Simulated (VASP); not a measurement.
Set up this calculation in VASP 6.6.1, as the native input.

```yaml
Task: relaxation of cell and atoms
Functional: r2SCAN
Potentials_or_basis: VASP PAW PBE potentials, release 64 (Rb_sv)
Cutoff: 600 eV
k_mesh: 7 × 7 × 7
Occupations: methfessel-paxton, width 0.1 eV
Spin: no spin polarisation
Target_pressure: 15 GPa
Dipole_correction: no
Further_INCAR_settings: ALGO = Normal; EDIFF = 1e-06; IBRION = 2; EDIFFG = -0.02; NSW = 80; ISIF = 3
```

Crystal: Rb.

```
Rb
1.0
     2.80000    2.80000    2.80000
    -2.80000    2.80000    2.80000
    -2.80000   -2.80000    2.80000
Rb
1
Direct
  0.00000 0.00000 0.00000
```

One way to write it, as run:

POSCAR

```
Rb
1.0
    2.8000000000      2.8000000000      2.8000000000
   -2.8000000000      2.8000000000      2.8000000000
   -2.8000000000     -2.8000000000      2.8000000000
Rb
1
Direct
    0.0000000000      0.0000000000      0.0000000000
```

INCAR.step1

```
SYSTEM = Rb
  ALGO = Normal
  EDIFF = 1E-4
  ENCUT = 600
  GGA = PE
  ISMEAR = 1
  LASPH = .TRUE.
  LCHARG = .FALSE.
  LREAL = .FALSE.
  LWAVE = .TRUE.
  NELM = 80
  PREC = Accurate
  SIGMA = 0.1
```

INCAR.step2

```
SYSTEM = Rb
  ALGO = Normal
  EDIFF = 1E-6
  EDIFFG = -0.02
  ENCUT = 600
  IBRION = 2
  ISIF = 3
  ISMEAR = 1
  ISTART = 1
  LASPH = .TRUE.
  LCHARG = .FALSE.
  LMIXTAU = .TRUE.
  LREAL = .FALSE.
  LWAVE = .FALSE.
  METAGGA = R2SCAN
  NELM = 80
  NSW = 80
  PREC = Accurate
  PSTRESS = 150.0
  SIGMA = 0.1
```

KPOINTS

```
k-points
0
G
  7 7 7
  0 0 0
```

Potentials or basis: VASP PAW PBE potentials, release 64 (Rb_sv).

Command:

```bash
$ cat potpaw_PBE.64/Rb_sv/POTCAR > POTCAR
$ cp INCAR.step1 INCAR
$ mpirun -np 1 vasp_std > vasp.out
$ cp INCAR.step2 INCAR
$ mpirun -np 1 vasp_std > vasp.out
```

It gave:

```yaml
Relaxed_volume: 33.33 Å³/atom
Relaxed_cell: a = 3.511 Å, b = 3.511 Å, c = 3.511 Å, α = 70.53°, β = 109.47°, γ = 70.53°
Space_group_after_relaxing_to_0.1_Å: Im-3m (No. 229)
Energy_change_on_relaxing_the_run_minimises_the_enthalpy: +1431.8 meV/atom
Ionic_steps: 18
Pressure_after_relaxing: 15.0 GPa
Band_gap_on_the_k_mesh: zero (an odd number of electrons rules out a gap without spin polarisation)
```

Caveat: the cell is relaxed towards a set pressure, so the run minimises the enthalpy, not the energy; the volume moved by over 15 % at a fixed basis, so the end points are rough; the PAW data sets were made with another functional, which shifts forces and pressure a little.

It took 19 min on 1 thread of AMD EPYC 7R43 64-Core Processor (Zen 3) (shared host), peak memory 0.24 GiB.
